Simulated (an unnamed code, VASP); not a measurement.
**Two plane-wave programs on Si**

The input INCAR:

```
ALGO = Normal
DIPOL = 0.5 0.5 0.371
EDIFF = 1E-6
ENCUT = 400
GGA = PS
GGA_COMPAT = F
IDIPOL = 3
ISIF = 2
ISMEAR = 0
LASPH = T
LCHARG = F
LDIPOL = T
LREAL = F
LWAVE = F
NBANDS = 31
NELM = 120
NELMDL = -8
PREC = Accurate
SIGMA = 0.1
```

Contents of KPOINTS:

```
k-points
0
Gamma
  9 7 1
```

Contents of POSCAR:

```
Si
1.0
    3.8417168266      0.0000000000      0.0000000000
    0.0000000000      5.4330080390      0.0000000000
    0.0000000000      0.0000000000     30.8313525750
Si
10
Direct
    0.4937599636     -0.0563567847      0.2647249049
   -0.0062442834      0.7473252275      0.2390555986
   -0.0063137796      0.5334853536      0.3059879602
    0.4936872460      0.2858765942      0.3090388356
    0.4936904741      0.0246906715      0.3704541992
   -0.0063112763      0.7753893908      0.3697997995
   -0.0063096171      0.5252065724      0.4323186853
    0.4936908779      0.2791436513      0.4324134511
    0.4935959213      0.0267389157      0.4937070048
   -0.0064166179      0.7827336288      0.4935143932
```

Input for the unnamed code:

```yaml
crystal:
  lattice:
    - [3.8417168266, 0.0, 0.0]
    - [0.0, 5.433008039, 0.0]
    - [0.0, 0.0, 30.831352575]
  atoms:
    - { symbol: Si, position: [0.4937599636, -0.0563567847, 0.2647249049] }
    - { symbol: Si, position: [-0.0062442834, 0.7473252275, 0.2390555986] }
    - { symbol: Si, position: [-0.0063137796, 0.5334853536, 0.3059879602] }
    - { symbol: Si, position: [0.493687246, 0.2858765942, 0.3090388356] }
    - { symbol: Si, position: [0.4936904741, 0.0246906715, 0.3704541992] }
    - { symbol: Si, position: [-0.0063112763, 0.7753893908, 0.3697997995] }
    - { symbol: Si, position: [-0.0063096171, 0.5252065724, 0.4323186853] }
    - { symbol: Si, position: [0.4936908779, 0.2791436513, 0.4324134511] }
    - { symbol: Si, position: [0.4935959213, 0.0267389157, 0.4937070048] }
    - { symbol: Si, position: [-0.0064166179, 0.7827336288, 0.4935143932] }
basis:
  ecutwfc: 420
kpoints:
  mp_grid: { grid: [9, 7, 1] }
hamiltonian:
  xc: pbesol
scf:
  occupations: { method: gaussian, width: 0.001 }
  mixing: { preconditioner: kerker_dos }
output:
  forces: true
  eigenvalues: true
  stress: true
efield:
  axis: 3
  dipole_correction: true
  ramp_width: 0.04
```

Alike in both runs: task single point; functional PBEsol; k mesh 9 × 7 × 1; no spin polarisation.

```csv
,VASP,unnamed code
version,VASP 6.6.1,unnamed code
potentials or method,"VASP PAW PBE potentials, release 64 (Si)","scalar-relativistic, plane waves, PAW"
plane-wave cutoff (eV),400,420
occupations,"gaussian, width 0.1 eV","gaussian, width 0.001 eV"
valence electrons in the cell,40,40
```

```tsv
	VASP	unnamed code	unnamed code less VASP
gap on the k mesh at the Fermi level (eV)	none	none	-
rms of the force components (eV/Å)	0.153	0.155	+0.0014
```

VASP's potentials were made for PBE, not for PBEsol. Atom by atom the forces differ by 0.020 eV/Å (rms over components). A gap of «none» marks a metal or a gap that the smearing closes.

How long it took:

|  | unnamed code | VASP |
| --- | --- | --- |
| wall time | 78 s | not given |
| run on | 4 threads | 1 core |
| processor | Arm Neoverse V2 | virtual AMD Turin |
| launch command | `dft run input.yaml --threads 4 --pin off --max-ram 10240MiB --backend cpu --events-out ev --progress --plain --runs-dir out` | `mpirun -np 1 vasp_std > vasp.out` |

Each time is that of a single run on a shared host, so it is rough. A run may also have computed things that aren't shown. The unnamed code was a development build.
